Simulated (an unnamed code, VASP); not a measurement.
# Cd4SbO in VASP and in the unnamed code

INCAR

```
  PREC = Accurate
  ENCUT = 520
  EDIFF = 1E-6
  ISMEAR = 0
  SIGMA = 0.1
  LREAL = F
  LASPH = T
  NELM = 60
  ALGO = Normal
  ISIF = 2
  LWAVE = F
  LCHARG = F
  GGA = PE
  NBANDS = 38
```

Contents of KPOINTS:

```
regular mesh
0
Gamma
  4 4 4
```

File POSCAR:

```
Cd4SbO
1.0
    0.0000000000      4.0187607000      4.0187607000
    4.0187607000      0.0000000000      4.0187607000
    4.0187607000      4.0187607000      0.0000000000
Cd Sb O
4 1 1
Direct
    0.1362836300      0.1362836300      0.1362836300
    0.1362836300      0.1362836300      0.5911491200
    0.1362836300      0.5911491200      0.1362836300
    0.5911491200      0.1362836300      0.1362836300
    0.7500000000      0.7500000000      0.7500000000
    0.2500000000      0.2500000000      0.2500000000
```

Input for the unnamed code:

```yaml
crystal:
  lattice:
    - [0.0, 4.0187607, 4.0187607]
    - [4.0187607, 0.0, 4.0187607]
    - [4.0187607, 4.0187607, 0.0]
  atoms:
    - { symbol: Cd, position: [0.13628363, 0.13628363, 0.13628363] }
    - { symbol: Cd, position: [0.13628363, 0.13628363, 0.59114912] }
    - { symbol: Cd, position: [0.13628363, 0.59114912, 0.13628363] }
    - { symbol: Cd, position: [0.59114912, 0.13628363, 0.13628363] }
    - { symbol: Sb, position: [0.75, 0.75, 0.75] }
    - { symbol: O, position: [0.25, 0.25, 0.25] }
basis:
  ecutwfc: 420
kpoints:
  mp_grid: { grid: [4, 4, 4] }
hamiltonian:
  xc: pbe
scf:
  occupations: { method: gaussian, width: 0.1 }
  lower_state_search: "off"
output:
  forces: true
  stress: true
  eigenvalues: true
```

Alike in both runs: task single point; functional PBE; k mesh 4 × 4 × 4; occupations gaussian, width 0.1 eV; no spin polarisation.

|  | VASP | unnamed code |
| --- | --- | --- |
| version | VASP 6.6.1 | unnamed code |
| potentials or method | VASP PAW PBE potentials, release 64 (Cd, Sb, O) | scalar-relativistic, plane waves, PAW |
| plane-wave cutoff (eV) | 520 | 420 |
| valence electrons in the cell | 59 | 101 |

The unnamed code gave:

| Property | Result |
| --- | --- |
| gap on the k mesh at the Fermi level (eV) | none |
| rms of the force components (eV/Å) | 14.260 |

Task: What did VASP give for the same quantities?

Result: gap on the k mesh at the Fermi level (eV): none; rms of the force components (eV/Å): 15.340.

Atom by atom the forces differ by 1.080 eV/Å (rms over components). A gap of «none» marks a metal or a gap that the smearing closes. With one functional, cell and mesh, what is left measures potentials, basis and numerics. VASP's potentials hold 59 valence electrons a cell and the unnamed code's 101, so a difference there can come from the potentials and not from the codes.

Spin-orbit coupling is off throughout.

How long it took:

- unnamed code: 5.8 s of wall time on 1 thread of an Intel Xeon at 2.7 GHz, started by `dft run input.yaml --threads 1 --pin off --max-ram 2560MiB --backend cpu --events-out ev --progress --plain --runs-dir out`.

Each time is that of a single run on a shared host, so it is rough. A run may also have computed things that aren't shown. The unnamed code was a development build. These times show the scale of the cost.
